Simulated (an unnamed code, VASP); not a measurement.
## One calculation of LiH3O2, two programs

The input POSCAR:

```
LiH3O2
1.0
    3.6850000000     -4.1300000000      0.0000000000
    3.6850000000      4.1300000000      0.0000000000
   -1.1067200000      0.0000000000      2.9918700000
Li H O
2 6 4
Direct
    0.6535089441      0.3464910559      0.5000000000
    0.3464910559      0.6535089441      0.5000000000
    0.9818946142      0.2449855371      0.1397089603
    0.7550144629      0.0181053858      0.8602910397
    0.0181053858      0.7550144629      0.8602910397
    0.2449855371      0.9818946142      0.1397089603
    0.2628713119      0.2628713119      0.6716599482
    0.7371286881      0.7371286881      0.3283400518
    0.7923538395      0.2076461605      0.0000000000
    0.2076461605      0.7923538395      0.0000000000
    0.2841059887      0.2841059887      0.3866391453
    0.7158940113      0.7158940113      0.6133608547
```

Contents of INCAR.step1:

```
SYSTEM = LiH3O2
PREC = Accurate ; ENCUT = 520
ISMEAR = -1 ; SIGMA = 0.02
LREAL = .FALSE. ; LASPH = .TRUE.
NELM = 60 ; NBANDS = 30
GGA = PE ; ALGO = Normal
EDIFF = 1E-4 ; LWAVE = .TRUE.
LCHARG = .FALSE.
```

Contents of INCAR.step2:

```
SYSTEM = LiH3O2
PREC = Accurate ; ENCUT = 520
EDIFF = 1E-8 ; ISMEAR = -1
SIGMA = 0.02 ; LREAL = .FALSE.
LASPH = .TRUE. ; NELM = 60
ALGO = Normal ; ISIF = 2
LWAVE = .FALSE. ; LCHARG = .FALSE.
METAGGA = R2SCAN ; LMIXTAU = .TRUE.
LEFG = .TRUE. ; NBANDS = 30
ISTART = 1
```

File KPOINTS:

```
Automatic mesh
0
G
  4 4 7
  0 0 0
```

Input for the unnamed code:

```yaml
crystal:
  lattice:
    - [3.685, -4.13, 0.0]
    - [3.685, 4.13, 0.0]
    - [-1.10672, 0.0, 2.99187]
  atoms:
    - { symbol: Li, position: [0.6535089441, 0.3464910559, 0.5] }
    - { symbol: Li, position: [0.3464910559, 0.6535089441, 0.5] }
    - { symbol: H, position: [0.9818946142, 0.2449855371, 0.1397089603] }
    - { symbol: H, position: [0.7550144629, 0.0181053858, 0.8602910397] }
    - { symbol: H, position: [0.0181053858, 0.7550144629, 0.8602910397] }
    - { symbol: H, position: [0.2449855371, 0.9818946142, 0.1397089603] }
    - { symbol: H, position: [0.2628713119, 0.2628713119, 0.6716599482] }
    - { symbol: H, position: [0.7371286881, 0.7371286881, 0.3283400518] }
    - { symbol: O, position: [0.7923538395, 0.2076461605, 0.0] }
    - { symbol: O, position: [0.2076461605, 0.7923538395, 0.0] }
    - { symbol: O, position: [0.2841059887, 0.2841059887, 0.3866391453] }
    - { symbol: O, position: [0.7158940113, 0.7158940113, 0.6133608547] }
kpoints:
  mp_grid: { grid: [4, 4, 7] }
scf:
  occupations: { method: fermi_dirac, width: 0.02 }
hamiltonian:
  xc: r2scan
  pseudopotentials: { kind: paw }
output:
  forces: true
  stress: true
  populations: true
  efg:
    quadrupole_moments_barn: { Li: -0.0401, H: 0.00285783, O: -0.02558 }
    contact_densities: true
```

Alike in both runs: task electric field gradients; functional r2SCAN; k mesh 4 × 4 × 7; occupations fermi-dirac, width 0.02 eV; no spin polarisation.

```csv
,VASP,unnamed code
version,VASP 6.6.1,unnamed code
potentials or method,"VASP PAW PBE potentials, release 64 (Li_sv, H, O)","plane-wave PAW, scalar-relativistic"
plane-wave cutoff (eV),520,500
valence electrons in the cell,36,36
```

```tsv
	VASP	unnamed code	unnamed code less VASP
gap on the k mesh at the Fermi level (eV)	5.42	5.40	-0.013
rms of the force components (eV/Å)	0.147	0.209	+0.0620
size of Vzz on the site where it differs most (V/Å²)	110.1	112.1	+2.01
```

VASP's potentials were made for PBE, not for r2SCAN. Atom by atom the forces differ by 0.073 eV/Å (rms over components). The functional is the same, so the differences come from potentials, cutoffs and numerics.

Noted on VASP's run: the cutoff is under 1.25 times that of the potentials, so the pressure is a little rough.

Run times:

|  | unnamed code | VASP |
| --- | --- | --- |
| wall time | 21 s | not given |
| run on | 1 thread | 1 core |
| processor | Arm Neoverse V1 | AMD EPYC 9R45 (Zen 5) |
| launch command | `dft run input.yaml --threads 1 --pin off --max-ram 2560MiB --backend cpu --events-out ev --progress --plain --runs-dir out` | `mpirun -np 1 vasp_std > vasp.out` |

Each run was timed once on a shared host, so it is rough. A time includes anything else that the run computed. The unnamed code was a development build. These times show the scale of the cost.
